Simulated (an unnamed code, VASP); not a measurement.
Two plane-wave programs on CsI

The input POSCAR:

```
CsI
1.0
    4.5667002916      0.0000000000      0.0000000000
    0.0000000000      4.5667002916      0.0000000000
    0.0000000000      0.0000000000      4.5667002916
Cs I
1 1
Direct
    0.0000000000      0.0000000000      0.0000000000
    0.5000000000      0.5000000000      0.5000000000
```

The input INCAR.step1:

```
  PREC = Accurate
  ENCUT = 550
  ISMEAR = 0
  SIGMA = 0.05
  LREAL = False
  LASPH = True
  NELM = 200
  MAGMOM = 0 0 0 0 0 0
  LSORBIT = True
  GGA_COMPAT = False
  NBANDS = 28
  GGA = PE
  ALGO = Normal
  EDIFF = 1E-5
  LWAVE = True
  LCHARG = False
```

The input INCAR.step2:

```
  PREC = Accurate
  ENCUT = 550
  EDIFF = 1E-6
  ISMEAR = 0
  SIGMA = 0.05
  LREAL = False
  LASPH = True
  NELM = 200
  ALGO = Normal
  ISIF = 2
  LWAVE = False
  LCHARG = False
  MAGMOM = 0 0 0 0 0 0
  LORBIT = 11
  LSORBIT = True
  GGA_COMPAT = False
  LORBMOM = True
  METAGGA = R2SCAN
  LMIXTAU = True
  NBANDS = 28
  ISTART = 1
```

The input KPOINTS:

```
regular mesh
0
Gamma
  4 4 4
```

Input for the unnamed code:

```yaml
crystal:
  lattice:
    - [4.5667002916, 0.0, 0.0]
    - [0.0, 4.5667002916, 0.0]
    - [0.0, 0.0, 4.5667002916]
  atoms:
    - { symbol: Cs, position: [0.0, 0.0, 0.0] }
    - { symbol: I, position: [0.5, 0.5, 0.5] }
basis:
  ecutwfc: 500
  ecutrho_ratio: 4
kpoints:
  mp_grid: { grid: [4, 4, 4] }
hamiltonian:
  xc: r2scan
scf:
  occupations: { method: gaussian, width: 0.05 }
output:
  forces: true
  stress: true
  eigenvalues: true
  populations: true
  topological_invariants: true
magnetization:
  noncollinear: true
  spin_orbit: true
```

Alike in both runs: task single point; functional r2SCAN; k mesh 4 × 4 × 4; occupations gaussian, width 0.05 eV; non-collinear spin, spin-orbit coupling.

|  | VASP | unnamed code |
| --- | --- | --- |
| version | VASP 6.6.1 | unnamed code |
| potentials or method | VASP PAW PBE potentials, release 64 (Cs_sv, I) | plane waves, PAW |
| plane-wave cutoff (eV) | 550 | 500 |
| valence electrons in the cell | 16 | 26 |

|  | VASP | unnamed code | unnamed code less VASP |
| --- | --- | --- | --- |
| pressure (GPa) | 0.4 | 0.4 | -0.04 |

VASP's potentials were made for PBE, not for r2SCAN. With one functional, cell and mesh, what is left measures potentials, basis and numerics. VASP's potentials hold 16 valence electrons a cell and the unnamed code's 26, so a difference there can come from the potentials and not from the codes.

Cost of the runs:

- unnamed code: 19 s of wall time on 4 threads of an Arm Neoverse V1, started by `dft run input.yaml --threads 4 --pin off --max-ram 9216MiB --backend cpu --events-out ev --progress --plain --runs-dir out`.

Each run was timed once on a host shared with other jobs, which can slow it. A run may also have computed things that aren't shown. The unnamed code was a development build. These times show the scale of the cost.
